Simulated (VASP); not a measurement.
Runs of VASP 6.6.1 on BeS. The structure is that of space group F-43m (No. 216), or close to it. The cells are those of the table. 

| level | cell | share of exact exchange | screening parameter | gap on the mesh (eV) | pressure (GPa) |
| --- | --- | --- | --- | --- | --- |
| PBE0 | a = 3.433 Å, angles 60.0°, 2 atoms | 0.25 | - | (b) | -0.2 |
| HF | a = 3.498 Å, angles 60.0°, 2 atoms | 1 | - | 10.97 | -0.8 |
| PBE-based screened hybrid with 25 % exact exchange | a = 3.429 Å, angles 60.0°, 2 atoms | 0.25 | 0.3 1/Å | 4.16 | 0.3 |
| B3LYP | a = 3.463 Å, angles 60.0°, 2 atoms | 0.2 | - | 5.09 | (c) |
| B3LYP | a = 3.429 Å, angles 60.0°, 2 atoms | 0.2 | - | (a) | 2.6 |

Alike in all rows: task single point; potentials or basis VASP PAW PBE potentials, release 64 (S, Be); no spin polarisation; k mesh 5 × 5 × 5; cutoff (eV) 520; smearing fermi-dirac 0.05 eV.

Task: Fill in the values left out.

Result: (a) 5.05; (b) 5.12; (c) -0.3.

Caveats: all runs use coarse meshes; the PAW data sets were made with another functional, which shifts forces and pressure a little; an odd mesh through Γ misses points on the zone boundary, where band edges can lie.

Cost: 5 timed runs behind this (inputs of 2 atoms) took 1.8 to 2.9 min of wall time each (median 1.9 min), on one MPI rank of AMD EPYC 7R13 (Zen 3). Among them: B3LYP single point (2 runs), 1.8 to 1.9 min each; HF single point, 2.9 min. The times give a sense of scale, and aren't a controlled comparison. The hosts were shared with other jobs, which can slow a run.
